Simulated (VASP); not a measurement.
**RbCl: single point with PBEsol**

Crystal: RbCl.

```xyz
2
Lattice="0.0000 3.2072 3.2072 3.2072 0.0000 3.2072 3.2072 3.2072 0.0000" Properties=species:S:1:pos:R:3 pbc="T T T"
Rb    0.0000    0.0000    0.0000
Cl    3.2072    3.2072    3.2072
```

This cell differs from its parent crystal: volume scaled by 0.94.

```yaml
Program: VASP 6.6.1
Task: single point
Functional: PBEsol
Potentials_or_basis: VASP PAW PBE potentials, release 64 (Rb_sv, Cl)
Cutoff: 500 eV
k_mesh: 7 × 7 × 7
Occupations: fermi-dirac, width 0.05 eV
Spin: no spin polarisation
```

| Item | Value |
| --- | --- |
| Pressure | 1.2 GPa |
| Band gap on the k mesh | 5.08 eV, direct |

Levels at points of the mesh, in eV from the valence-band top:
```tsv
k point	band 5	band 6	band 7	band 8	band 9	band 10	band 11	band 12
(0.00, 0.00, 0.00)	-7.76	0.00	0.00	0.00	5.08	7.93	7.93	7.93
```

Wall time 14 s on 1 thread of AMD EPYC 9R45 96-Core Processor (Zen 5) (shared host), peak memory 0.17 GiB.

Caveat: the PAW data sets were made with another functional, which shifts forces and pressure a little.
